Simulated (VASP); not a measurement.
H2: relaxation of the atoms with PBEsol

System: H2, in a box.

```
CELL_PARAMETERS angstrom
9.00000 0.00000 0.00000
0.00000 9.50000 0.00000
0.00000 0.00000 10.00000
ATOMIC_POSITIONS crystal
H 0.50000 0.50000 0.46250
H 0.50000 0.50000 0.53750
```

* Program: VASP 6.6.1
* Task: relaxation of the atoms
* Functional: PBEsol
* Potentials or basis: VASP PAW PBE potentials, release 64 (H)
* Cutoff: 450 eV
* k mesh: 1 × 1 × 1
* Occupations: methfessel-paxton, width 0.02 eV
* Spin: no spin polarisation
* Dipole correction: no
* Further INCAR settings: ALGO = Normal; EDIFF = 1e-07; NELMDL = -8; IBRION = 2; EDIFFG = -0.01; NSW = 80

- Energy gained by relaxing: 0.6 meV/atom
- Ionic steps: 3
- Gap between the frontier levels: 9.94 eV

Step by step:
| step | energy change (eV) | largest force (eV/Å) | pressure (GPa) |
| --- | --- | --- | --- |
| 1 | 0.0000 | 0.2979 | 0.00 |
| 2 | 0.0050 | 0.6211 | -0.04 |
| 3 | -0.0013 | 0.0002 | -0.01 |

Final structure:
```xyz
2
Lattice="9.0000 0.0000 0.0000 0.0000 9.5000 0.0000 0.0000 0.0000 10.0000" Properties=species:S:1:pos:R:3 pbc="T T T"
H     4.5000    4.7500    4.6206
H     4.5000    4.7500    5.3794
```

Levels at points of the mesh, in eV from the valence-band top:
| k point | band 1 | band 2 | band 3 | band 4 |
| --- | --- | --- | --- | --- |
| (0.00, 0.00, 0.00) | 0.00 | 9.94 | 10.52 | 11.18 |

It took 99 s on 1 thread of Intel(R) Xeon(R) 6975P-C (Granite Rapids), on a shared host, peak memory 0.6 GiB.

Caveat: the PAW data sets were made with another functional, which shifts forces and pressure a little.
